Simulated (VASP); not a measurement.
Runs of VASP 6.6.1 on Sb. The structure is trigonal, space group R-3m (No. 166). Conventional cell: a = 4.308 Å, b = 4.308 Å, c = 11.274 Å, α = 90.00°, β = 90.00°, γ = 120.00°. Sb (site symmetry 3m) has 6 Sb at 2.91 to 3.35 Å within 3.8 Å. 

| task | level | spin | cell | k mesh | cutoff (eV) | grid for exact exchange (PRECFOCK) | share of exact exchange | screening parameter | second try | gap on the mesh (eV) | pressure (GPa) | relaxed volume (Å³/atom) | largest force (eV/Å) |
| --- | --- | --- | --- | --- | --- | --- | --- | --- | --- | --- | --- | --- | --- |
| relaxation of cell and atoms | PBEsol | off | relaxed to 5 GPa | 8 × 8 × 8 | 600 | - | - | - | - | none | 5.0 | - | - |
| single point | PBE-based screened hybrid with 25 % exact exchange | off | as given | 4 × 4 × 4 | 520 | Normal | 0.25 | 0.2 1/Å | - | - | -0.2 | - | 0.41 |
| relaxation of cell and atoms | PBEsol | off | relaxed | 8 × 8 × 8 | 600 | - | - | - | - | none | 0.0 | (b) | - |
| relaxation of cell and atoms | PBEsol | off | relaxed to 30 GPa | 8 × 8 × 8 | 600 | - | - | - | - | none | 30.0 | - | - |
| relaxation of cell and atoms | BLYP+D3(BJ) | non-collinear, zero start, SOC | relaxed | 6 × 6 × 6 | 600 | - | - | - | - | - | 0.0 | 30.75 | 0.01 |
| relaxation of cell and atoms | PBEsol | off | relaxed to 10 GPa | 8 × 8 × 8 | 600 | - | - | - | - | none | 10.0 | - | - |
| single point | PBE-based screened hybrid with 15 % exact exchange | off | as given | 4 × 4 × 4 | 520 | Normal | 0.15 | 0.2 1/Å | - | - | 1.1 | - | 0.24 |
| relaxation of cell and atoms | PBEsol-based global hybrid with 25 % exact exchange | off | relaxed | 4 × 4 × 4 | 500 | Normal | 0.25 | - | timeout | 0.94 | 0.0 | (a) | - |

Alike in all rows: potentials or basis VASP PAW PBE potentials, release 64 (Sb); smearing fermi-dirac 0.05 eV.

Question: Estimate the missing entries.

Answer: (a) 29.62; (b) 29.87.

Caveats: some runs use coarse meshes; the PAW data sets were made with another functional, which shifts forces and pressure a little; spin-orbit coupling is left out, which moves the levels of the heavy elements (at least some runs); the cell is relaxed towards a set pressure, so the run minimises the enthalpy, not the energy (at least some runs); the volume moved by over 15 % at a fixed basis, so the end points are rough (at least some runs); the dispersion term is far too large for a dense solid, which distorts pressure and volume (at least some runs).

A k mesh can miss the band edges, and rows without SOC leave out spin-orbit coupling on Sb.

A gap of «none» marks levels without a gap at the run's occupations.

Time and hardware: 8 timed runs behind this (inputs of 2 atoms) needed 88 s to 22 min of wall time each (median 6.1 min), on 1 to 8 MPI ranks of various AMD EPYC and Intel Xeon processors. Among them: PBEsol cell relaxation (4 runs), 88 s to 6 min each on one MPI rank; BLYP+D3(BJ) cell relaxation with spin-orbit coupling, 6.3 min on one MPI rank. Launch command of the longest: `mpirun -np 1 vasp_std > vasp.out`. The times give a sense of scale, and aren't a controlled comparison. The hosts were shared with other jobs, which can slow a run.
